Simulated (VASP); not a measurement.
# GaAs in VASP: a series of runs

The runs below take GaAs through single point, with LDA.

Everything below comes from runs of VASP 6.6.1. Logs are shortened: lines on timing, memory, paths and dates and some standing lists are left out, and cuts for length are marked.

## Step 1: The cell of the first run

The cell holds a slab with vacuum, 2 atoms: a = 3.833 Å, b = 3.833 Å, c = 28.000 Å, α = 90.00°, β = 90.00°, γ = 120.00°.

## Step 2: Single point, LDA

The input, INCAR:

```
SYSTEM = GaAs
PREC = Accurate
ENCUT = 400
EDIFF = 1E-6
ISMEAR = 0
SIGMA = 0.02
LREAL = .False.
LASPH = .True.
NELM = 120
ALGO = Normal
ISIF = 2
LWAVE = .False.
LCHARG = .True.
LDIPOL = .True.
IDIPOL = 3
DIPOL = 0.5 0.5 0.500
LELF = .True.
LVHAR = .True.
LVACPOTAV = .True.
NBANDS = 16
GGA_COMPAT = .False.
NELMDL = -8
```

The input, KPOINTS:

```
regular mesh
0
Gamma
  12 12 1
  0 0 0
```

The input, POSCAR:

```
GaAs
1.0
    3.8330000000      0.0000000000      0.0000000000
   -1.9165000000      3.3194753727      0.0000000000
    0.0000000000      0.0000000000     28.0000000000
Ga As
1 1
Direct
    0.3333333333      0.6666666667      0.5127500000
    0.6666666667      0.3333333333      0.4872500000
```

Potentials or basis: VASP PAW LDA potentials, release 64 (Ga_d, As).

Started as:

```
> cat potpaw_LDA.64/Ga_d/POTCAR potpaw_LDA.64/As/POTCAR > POTCAR
> mpirun -np 1 vasp_std > vasp.out
```

OUTCAR:

```text
SYSTEM = GaAs
   PREC = Accurate
   ENCUT = 400
   EDIFF = 1E-6
   ISMEAR = 0
   LREAL = .False.
   LASPH = .True.
   NELM = 120
   ISIF = 2
   NELMDL = -8

 ion  position               nearest neighbor table
   1  0.333  0.667  0.513-   2 2.33   2 2.33   2 2.33
   2  0.667  0.333  0.487-   1 2.33   1 2.33   1 2.33

  LATTYP: Found a hexagonal cell.
 ALAT       =     3.8330000000
 C/A-ratio  =     7.3049830420

  Lattice vectors:

 A1 = (   3.8330000000,   0.0000000000,   0.0000000000)
 A2 = (  -1.9165000000,   3.3194753727,   0.0000000000)
 A3 = (   0.0000000000,   0.0000000000,  28.0000000000)

Analysis of symmetry for initial positions (statically):
=====================================================================
 Subroutine PRICEL returns:
 Original cell was already a primitive cell.

 Routine SETGRP: Setting up the symmetry group for a
 hexagonal supercell.

 Subroutine GETGRP returns: Found  6 space group operations
 (whereof  6 operations were pure point group operations)
 out of a pool of 24 trial point group operations.

The static configuration has the point symmetry C_3v.

Analysis of symmetry for dynamics (positions and initial velocities):
=====================================================================
 Subroutine PRICEL returns:
 Original cell was already a primitive cell.

 Routine SETGRP: Setting up the symmetry group for a
 hexagonal supercell.

 Subroutine GETGRP returns: Found  6 space group operations
 (whereof  6 operations were pure point group operations)
 out of a pool of 24 trial point group operations.

The dynamic configuration has the point symmetry C_3v.

 Subroutine INISYM returns: Found  6 space group operations
 (whereof  6 operations are pure point group operations),
 and found     1 'primitive' translations

----------------------------------------------------------------------------------------

                                     Primitive cell

  volume of cell :     356.2594

  direct lattice vectors                    reciprocal lattice vectors
     3.833000000  0.000000000  0.000000000     0.260892252  0.150626212  0.000000000
    -1.916500000  3.319475373  0.000000000     0.000000000  0.301252423  0.000000000
     0.000000000  0.000000000 28.000000000     0.000000000  0.000000000  0.035714286

  length of vectors
     3.833000000  3.833000000 28.000000000     0.301252423  0.301252423  0.035714286

  position of ions in fractional coordinates (direct lattice)
     0.333333333  0.666666667  0.512750000
     0.666666667  0.333333333  0.487250000

  ion indices of the primitive-cell ions
   primitive index   ion index
                 1           1
                 2           2

----------------------------------------------------------------------------------------

 KPOINTS: regular mesh

Automatic generation of k-mesh.
 Grid dimensions read from file:
 generate k-points for:   12   12    1

 Generating k-lattice:

  Cartesian coordinates                     Fractional coordinates (reciprocal lattice)
     0.021741021  0.012552184  0.000000000     0.083333333  0.000000000  0.000000000
     0.000000000  0.025104369  0.000000000     0.000000000  0.083333333  0.000000000
     0.000000000  0.000000000  0.035714286     0.000000000  0.000000000  1.000000000

  Length of vectors
     0.025104369  0.025104369  0.035714286

  Shift w.r.t. Gamma in fractional coordinates (k-lattice)
     0.000000000  0.000000000  0.000000000

 Subroutine IBZKPT returns following result:
 ===========================================

 Found     19 irreducible k-points:

 Following reciprocal coordinates:
            Coordinates               Weight
  0.000000  0.000000  0.000000      1.000000
  0.083333 -0.000000  0.000000      6.000000
  0.166667  0.000000  0.000000      6.000000
  0.250000  0.000000  0.000000      6.000000
  0.333333 -0.000000  0.000000      6.000000
  0.416667  0.000000  0.000000      6.000000
[... 11 lines left out ...]
  0.333333  0.250000  0.000000     12.000000
  0.333333  0.333333  0.000000      2.000000
   k-points           NKPTS =     19   k-points in BZ     NKDIM =     19   number of bands    NBANDS=     16
   number of dos      NEDOS =    301   number of ions     NIONS =      2
   total plane-waves  NPLWV = 150528
   dimension x,y,z NGX =    28 NGY =   28 NGZ =  192
   dimension x,y,z NGXF=    56 NGYF=   56 NGZF=  384
   ions per type =               1   1
   NGX,Y,Z   is equivalent  to a cutoff of  12.14, 12.14, 11.40 a.u.
   NGXF,Y,Z  is equivalent  to a cutoff of  24.29, 24.29, 22.80 a.u.
 SYSTEM =  GaAs
   PREC   = accura    normal or accurate (medium, high low for compatibility)
   ISTART =      0    job   : 0-new  1-cont  2-samecut
   ICHARG =      2    charge: 1-file 2-atom 10-const
   ISPIN  =      1    spin polarized calculation?
   LNONCOLLINEAR =      F non collinear calculations
   LSORBIT =      F    spin-orbit coupling
   LASPH  =      T    aspherical Exc in radial PAW
   ENCUT  =  400.0 eV  29.40 Ry    5.42 a.u.   6.25  6.25 45.66*2*pi/ulx,y,z
   NELM   =    120;   NELMIN=  2; NELMDL= -8     # of ELM steps
   EDIFF  = 0.1E-05   stopping-criterion for ELM
   LREAL  =      F    real-space projection
   EDIFFG = 0.1E-04   stopping-criterion for IOM
   NSW    =      0    number of steps for IOM
   IBRION =     -1    ionic relax: 0-MD 1-quasi-New 2-CG
   NFREE  =      0    steps in history (QN), initial steepest desc. (CG)
   ISIF   =      2    stress and relaxation
   ISYM   =      2    0-nonsym 1-usesym 2-fastsym
   POTIM  = 0.5000    time-step for ionic-motion
   TEBEG  =    0.0;   TEEND  =   0.0 temperature during run
   PSTRESS=    0.0 pullay stress
   NELECT =      18.0000    total number of electrons
   NUPDOWN=      -1.0000    fix difference up-down
   EMIN   =  10.00;   EMAX   =-10.00  energy-range for DOS
   EFERMI =   0.00;   METHOD = LEGACY
   ISMEAR =     0;   SIGMA  =   0.02  broadening in eV -4-tet -1-fermi 0-gaus
   EFERMI_NEDOS =   21; number of points for ismear=-14 and -15
   IALGO  =     38    algorithm
   IMIX   =      4    mixing-type and parameters
     AMIX     =   0.40;   BMIX     =  1.00
     AMIX_MAG =   1.60;   BMIX_MAG =  1.00
  volume/ion in A,a.u.               =     178.13      1202.08
  Fermi-wavevector in a.u.,A,eV,Ry     =   0.605216  1.143692  4.983625  0.366286
  Thomas-Fermi vector in A             =   1.658857
   LORBIT       =      0    0 simple, 1 ext, 2 COOP (PROOUT), +10 PAW based schemes
   GGA     = CA    functional components
   LHFCALC =     F    Hartree Fock is set to
   AEXX    =    0.0000 exact exchange contribution
   IVDW    =     0    specifies the selected vdW correction
   LEPSILON=     F    determine dielectric tensor
   LRPA    =     F    only Hartree local field effects (RPA)
 non-spin polarized calculation
 Gauss-broadening in eV      SIGMA  =   0.02
  energy-cutoff  :      400.00
  volume of cell :      356.26
 maximum number of plane-waves:      6523
 NGX is ok and might be reduce to    28
   NGX = 13   NGY = 13   NGZ = 91

 dipolmoment           0.000000      0.000000      0.000004 electrons x Angstroem

 number of electron      18.0000005 magnetization

 dipolmoment           0.000000      0.000000     -0.065101 electrons x Angstroem

 Free energy of the ion-electron system (eV)
  ---------------------------------------------------
  ext. energy  EPLUGINS =         0.00000000
  ---------------------------------------------------
  free energy    TOTEN  =        -8.47652774 eV

  energy without entropy =       -8.47652774  energy(sigma->0) =       -8.47652774

 E-fermi :  -3.6922     XC(G=0):  -1.7088

 val. band max:       -3.8270699006   @ k =   0.0000   0.0000   0.0000
 cond. band min:      -2.6110396525   @ k =   0.3333   0.3333   0.0000
 fundamental gap:      1.2160302481
 Fermi energy:        -3.6921770211

 k-point     1 :       0.0000    0.0000    0.0000
  band No.  band energies     occupation
      1     -18.6870      2.00000
      2     -18.5886      2.00000
      3     -18.5886      2.00000
      4     -18.5066      2.00000
      5     -18.5066      2.00000
      6     -15.7601      2.00000
[... 8 lines left out ...]
     15       1.3356      0.00000
     16       1.4464      0.00000

 k-point     2 :       0.0833   -0.0000    0.0000
  band No.  band energies     occupation
      1     -18.6860      2.00000
      2     -18.5908      2.00000
      3     -18.5873      2.00000
      4     -18.5076      2.00000
      5     -18.5046      2.00000
      6     -15.6819      2.00000
[... 8 lines left out ...]
     15       1.5439      0.00000
     16       1.6389      0.00000

 k-point     3 :       0.1667    0.0000    0.0000
  band No.  band energies     occupation
      1     -18.6852      2.00000
      2     -18.5948      2.00000
      3     -18.5843      2.00000
      4     -18.5104      2.00000
      5     -18.4986      2.00000
      6     -15.4514      2.00000
[... 8 lines left out ...]
     15       1.8786      0.00000
     16       2.0734      0.00000

 k-point     4 :       0.2500    0.0000    0.0000
  band No.  band energies     occupation
      1     -18.6889      2.00000
      2     -18.5960      2.00000
      3     -18.5813      2.00000
      4     -18.5141      2.00000
      5     -18.4894      2.00000
      6     -15.0845      2.00000
[... 8 lines left out ...]
     15       2.4551      0.00000
     16       2.5957      0.00000
[... 229 lines left out ...]
 k-point    17 :       0.2500    0.2500    0.0000
  band No.  band energies     occupation
      1     -18.6985      2.00000
      2     -18.5895      2.00000
      3     -18.5820      2.00000
      4     -18.5155      2.00000
      5     -18.4777      2.00000
      6     -14.0238      2.00000
[... 8 lines left out ...]
     15       3.3500      0.00000
     16       3.6198      0.00000

 k-point    18 :       0.3333    0.2500    0.0000
  band No.  band energies     occupation
      1     -18.7002      2.00000
      2     -18.5864      2.00000
      3     -18.5835      2.00000
      4     -18.5149      2.00000
      5     -18.4772      2.00000
      6     -13.7265      2.00000
[... 8 lines left out ...]
     15       4.1355      0.00000
     16       4.4472      0.00000

 k-point    19 :       0.3333    0.3333    0.0000
  band No.  band energies     occupation
      1     -18.6997      2.00000
      2     -18.5849      2.00000
      3     -18.5848      2.00000
      4     -18.5138      2.00000
      5     -18.4787      2.00000
      6     -13.6111      2.00000
[... 8 lines left out ...]
     15       3.9825      0.00000
     16       4.8969      0.00000

------------------------ aborting loop because EDIFF is reached ----------------------------------------

  FORCE on cell =-STRESS in cart. coord.  units (eV):
  Direction    XX          YY          ZZ          XY          YZ          ZX
  --------------------------------------------------------------------------------------
  -------------------------------------------------------------------------------------
  Total        1.6622626      1.6622626     -0.2708575      0.0000000      0.0000000      0.0000000
  in kB        7.4755633      7.4755633     -1.2181064      0.0000000      0.0000000      0.0000000
  external PRESSURE =       4.5776734 kB  Pullay stress =       0.0000000 kB

 VOLUME and BASIS-vectors are now :
 -----------------------------------------------------------------------------
  energy-cutoff  :      400.00
  volume of cell :      356.26
      direct lattice vectors                 reciprocal lattice vectors
     3.833000000  0.000000000  0.000000000     0.260892252  0.150626212  0.000000000
    -1.916500000  3.319475373  0.000000000     0.000000000  0.301252423  0.000000000
     0.000000000  0.000000000 28.000000000     0.000000000  0.000000000  0.035714286

 POSITION                                       TOTAL-FORCE (eV/Angst)
 -----------------------------------------------------------------------------------
     -0.00000      2.21298     14.35700         0.000000     -0.000000     -0.298605
      1.91650      1.10649     13.64300        -0.000000      0.000000      0.298605
 -----------------------------------------------------------------------------------
    total drift:                                0.000000      0.000000      0.000972

  FREE ENERGIE OF THE ION-ELECTRON SYSTEM (eV)
  ---------------------------------------------------
  free  energy   TOTEN  =        -8.4765277429 eV

  energy  without entropy=       -8.4765277429  energy(sigma->0) =       -8.47652774

 vacuum level on the upper side and lower side of the slab         0.603         1.529
```

It took 3.8 min on 1 thread of Intel Xeon 8481C, shared host; peak memory 0.32 GiB.

Results:

| Quantity | Value |
| --- | --- |
| Free energy | -8.4765 eV |
| Largest force | 0.299 eV/Å |
| Band gap on the k mesh | 1.22 eV (least direct gap 1.72 eV) |

Forces in eV/Å, atoms in the order of the input:
```
Ga   0.000  0.000 -0.299
As   0.000  0.000  0.299
```

Levels at points of the mesh, in eV from the valence-band top:
```
           k point  band 6  band 7  band 8  band 9  band 10  band 11  band 12  band 13
(0.00, 0.00, 0.00)  -11.93   -3.36    0.00    0.00     1.72     2.83     4.49     4.83
(0.50, 0.00, 0.00)  -10.14   -6.48   -1.68   -1.13     1.22     2.66     5.81     6.87
```

[end of part 1 of 2]
